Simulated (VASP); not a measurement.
Write the native input for VASP 6.6.1 that does the following.

```
Task                   : relaxation of shape and atoms at fixed volume
Functional             : PBE
Potentials or basis    : VASP PAW PBE potentials, release 64 (Ac, O, Se)
Cutoff                 : 600 eV
k mesh                 : 6 × 6 × 4
Occupations            : gaussian, width 0.05 eV
Spin                   : no spin polarisation
Dipole correction      : no
Further INCAR settings : ALGO = Normal; EDIFF = 1e-07; IBRION = 2; EDIFFG = -0.01; NSW = 60; ISIF = 4
```

The structure of Ac2SeO2 lies in POSCAR:

```
Ac2SeO2
1.0
    4.2521785918      0.0000000000      0.0000000000
   -2.1260892959      3.6824946819      0.0000000000
    0.0000000000      0.0000000000      7.4320025219
Ac O Se
2 2 1
Direct
    0.3333333333      0.6666666667      0.2867731192
    0.6666666667      0.3333333333      0.7132268808
    0.3333333333      0.6666666667      0.6233994033
    0.6666666667      0.3333333333      0.3766005967
    0.0000000000      0.0000000000      0.0000000000
```

These files were run (other wordings do the same):

INCAR

```
SYSTEM = Ac2SeO2
PREC     = Accurate       ! precision mode
ENCUT    = 600            ! plane-wave cutoff, eV
EDIFF    = 1E-7           ! SCF threshold, eV
ISMEAR   = 0              ! smearing method
SIGMA    = 0.05           ! smearing width, eV
LREAL    = .FALSE.        ! projectors in reciprocal space
LASPH    = .TRUE.         ! aspherical terms in the spheres
NELM     = 100            ! most SCF steps
ALGO     = Normal         ! electronic algorithm
ISIF     = 4              ! what is computed and relaxed
LWAVE    = .FALSE.        ! write WAVECAR
LCHARG   = .FALSE.        ! write CHGCAR
GGA      = PE             ! functional
IBRION   = 2              ! ionic algorithm
NSW      = 60             ! ionic steps
EDIFFG   = -0.01          ! ionic threshold
```

KPOINTS

```
Automatic mesh
0
G
  6 6 4
  0 0 0
```

Potentials or basis: VASP PAW PBE potentials, release 64 (Ac, O, Se).

Run with:

```bash
$ cat potpaw_PBE.64/Ac/POTCAR potpaw_PBE.64/O/POTCAR potpaw_PBE.64/Se/POTCAR > POTCAR
$ mpirun -np 1 vasp_std > vasp.out
```

Results of the run:

| Property | Result |
| --- | --- |
| Energy gained by relaxing | 0.0 meV/atom |
| Ionic steps | 2 |
| Pressure after relaxing | -0.1 GPa |
| Largest force after relaxing | 0.006 eV/Å |
| Band gap on the k mesh | 2.36 eV (least direct gap 2.47 eV) |

Caveat: spin-orbit coupling is left out, which moves the levels of the heavy elements.

Run time: 2.3 min on 1 thread of Intel(R) Xeon(R) Platinum 8124M CPU @ 3.00GHz (Skylake/Cascade Lake) (shared host), peak memory 0.34 GiB.
